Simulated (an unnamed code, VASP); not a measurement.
AlGaN2 in VASP and in the unnamed code

The input INCAR:

```
SYSTEM = AlGaN2
PREC = Accurate
ENCUT = 520
EDIFF = 1E-6
ISMEAR = 0
SIGMA = 0.02
LREAL = .FALSE.
LASPH = .TRUE.
NELM = 100
ALGO = Normal
ISIF = 2
LWAVE = .FALSE.
LCHARG = .FALSE.
NBANDS = 21
```

The input KPOINTS:

```
Automatic mesh
0
G
  8 8 6
  0 0 0
```

POSCAR

```
AlGaN2
1.0
    3.0529807376      0.0000000000      0.0000000000
    0.0000000000      3.1088688204      0.0000000000
    0.0000000000      0.0000000000      4.4371136459
Al Ga N
1 1 2
Direct
    0.5000000000      0.5000000000      0.5012485388
    0.0000000000      0.0000000000      0.0015197426
    0.5000000000      0.0000000000      0.7389745811
    0.0000000000      0.5000000000      0.2582571374
```

Input for the unnamed code:

```yaml
crystal:
  lattice:
    - [3.0529807376, 0.0, 0.0]
    - [0.0, 3.1088688204, 0.0]
    - [0.0, 0.0, 4.4371136459]
  atoms:
    - { symbol: Al, position: [0.5, 0.5, 0.5012485388] }
    - { symbol: Ga, position: [0.0, 0.0, 0.0015197426] }
    - { symbol: "N", position: [0.5, 0.0, 0.7389745811] }
    - { symbol: "N", position: [0.0, 0.5, 0.2582571374] }
basis:
  ecutwfc: 420
kpoints:
  mp_grid: { grid: [8, 8, 6] }
  band_path: { path: [VBM, CBM], npoints: 2 }
hamiltonian:
  xc: lda
scf:
  occupations: { method: gaussian, width: 0.02 }
output:
  forces: true
  stress: true
  eigenvalues: true
checkpoint:
  read: start.run
  write: ck
  compress: false
  write_wavefunctions: false
  write_every: 100000
```

Alike in both runs: task single point; functional LDA; k mesh 8 × 8 × 6; occupations gaussian, width 0.02 eV; no spin polarisation.

|  | VASP | unnamed code |
| --- | --- | --- |
| version | VASP 6.6.1 | unnamed code |
| potentials or method | VASP PAW LDA potentials, release 64 (Al, Ga_d, N), cutoff 520 eV | scalar-relativistic, plane waves, PAW |
| valence electrons in the cell | 26 | 26 |

|  | VASP | unnamed code | unnamed code less VASP |
| --- | --- | --- | --- |
| gap on the k mesh at the Fermi level (eV) | 3.02 | 3.01 | -0.010 |
| least direct gap on the mesh (eV) | 3.02 | 3.01 | -0.010 |
| pressure (GPa) | 3.1 | 2.2 | -0.92 |
| traceless stress, the component that is largest in VASP (GPa) | 4.35 | 4.33 | -0.020 |
| rms of the force components (eV/Å) | 0.013 | 0.000 | -0.0128 |

LDA's correlation is that of Perdew and Zunger in VASP and of Perdew and Wang (1992) in the unnamed code. Atom by atom the forces differ by 0.013 eV/Å (rms over components).

Run times:

- unnamed code: 10 s of wall time on 1 thread of an Intel Xeon 6975P-C (Granite Rapids), started by `dft run input.yaml --threads 1 --pin off --max-ram 2560MiB --backend cpu --events-out ev --progress --plain --runs-dir out`.

Each run was timed once on a host shared with other jobs, which can slow it. A run may also have computed things that aren't shown. The unnamed code was a development build.
